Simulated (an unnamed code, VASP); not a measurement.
BaZrB3: VASP beside the unnamed code

```
CELL_PARAMETERS angstrom
4.17097 0.00000 0.00000
0.00000 4.17097 0.00000
0.00000 0.00000 4.17097
ATOMIC_POSITIONS crystal
Zr 0.00000 0.00000 0.00000
Ba 0.50000 0.50000 0.50000
B 0.50000 0.00000 0.00000
B 0.00000 0.50000 0.00000
B 0.00000 0.00000 0.50000
```

Alike in both runs: task single point; functional PBE; k mesh 6 × 6 × 6; occupations methfessel-paxton of order 1, width 0.0911 eV; no spin polarisation.

|  | VASP | unnamed code |
| --- | --- | --- |
| version | VASP 6.6.1 | unnamed code |
| potentials or method | VASP PAW PBE potentials, release 64 (Zr_sv, Ba_sv, B) | PAW plane waves |
| plane-wave cutoff (eV) | 500 | 420 |
| valence electrons in the cell | 31 | 31 |

The unnamed code gave:

- pressure (GPa): 36.8

**Question.** What did VASP give for the same quantities?

**Answer.** Pressure (GPa): 37.8.

Both programs put the cell under a high pressure, so it lies far from rest at this level.

Neither program's run includes spin-orbit coupling.
